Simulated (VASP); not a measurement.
Input of a VASP 6.6.1 run:

Contents of INCAR:

```
SYSTEM = HC7
PREC = Accurate ; ENCUT = 520
EDIFF = 1E-6 ; ISMEAR = 0
SIGMA = 0.05 ; LREAL = .False.
LASPH = .True. ; NELM = 150
ALGO = Normal ; ISIF = 2
LWAVE = .False. ; LCHARG = .False.
ISPIN = 2 ; MAGMOM = 0 0 0 0 0 0 1 0
LORBIT = 11 ; LDIPOL = .True.
IDIPOL = 3 ; DIPOL = 0.5 0.5 0.496
GGA = PE ; IVDW = 12
NBANDS = 28
```

KPOINTS

```
regular mesh
0
Gamma
  12 12 1
  0 0 0
```

POSCAR

```
HC7
1.0
    2.4656258772      0.0000000000      0.0000000000
   -1.2328129386      2.1341717661      0.0000000000
    0.0000000000      0.0000000000     26.8842702874
C H
7 1
Direct
    0.6666996622      0.3333993245      0.3161700098
    0.3333003378      0.6666006755      0.3161700098
    0.3125985515      0.6251971030      0.4420894115
    0.9791992594      0.9583985188      0.4421347408
    0.6314010211      0.2628020422      0.5618533047
    0.2980629039      0.5961258077      0.5752760560
    0.2981639971      0.5963279943      0.6356852645
    0.2983432016      0.5966864031      0.6765273346
```

Potentials or basis: VASP PAW PBE potentials, release 64 (C, H).

Command:

```bash
$ cat potpaw_PBE.64/C/POTCAR potpaw_PBE.64/H/POTCAR > POTCAR
$ mpirun -np 1 vasp_std > vasp.out
```

Task: Predict the largest force.

Result: 0.045 eV/Å.

Task: Estimate the net moment.

Result: 0.74 μB per cell.

Task: What does it give for the site moments?

Result: C +0.00, -0.00, +0.36, -0.03, +0.08 (each value once); H +0.01 μB.

Forces in eV/Å, atoms in the order of the input:
```
C    0.000 -0.005 -0.011
C    0.000  0.004  0.014
C    0.000  0.002  0.000
C    0.000 -0.001 -0.003
C    0.000  0.006 -0.044
C    0.000 -0.002  0.009
C    0.000 -0.003  0.013
H    0.000 -0.001  0.021
```

Caveat: a moment this small can come from the mesh or the smearing.

Time and hardware: the PBE+D3(BJ) single point behind this (8 atoms in its input) took 7.6 min (wall time) on one MPI rank of Intel Xeon 6975P-C (Granite Rapids). The host was shared with other jobs.
